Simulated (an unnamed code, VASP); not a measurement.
**Two plane-wave programs on Pt**

```
CELL_PARAMETERS angstrom
0.00000 2.82463 2.82463
2.82463 0.00000 2.82463
2.82463 2.82463 0.00000
ATOMIC_POSITIONS crystal
Pt 0.12500 0.12500 0.12500
Pt 0.87500 0.87500 0.87500
```

Alike in both runs: functional LDA; k mesh 10 × 10 × 10; occupations fermi-dirac, width 0.1 eV; no spin polarisation.

The unnamed code relaxed the structure, and its values are those at the end. VASP's run is a single point on that final structure, the one shown.

```csv
,VASP,unnamed code
version,VASP 6.6.1,unnamed code
potentials or method,"VASP PAW LDA potentials, release 64 (Pt), cutoff 520 eV","plane waves (420 eV) with PAW, scalar-relativistic"
valence electrons in the cell,20,36
```

```csv
,VASP,unnamed code,unnamed code less VASP
pressure (GPa),0.0,0.0,-0.04
```

LDA's correlation is that of Perdew and Zunger in VASP and of Perdew and Wang (1992) in the unnamed code. VASP's potentials hold 20 valence electrons a cell and the unnamed code's 36, so a difference there can come from the potentials and not from the codes.

Spin-orbit coupling is off throughout.
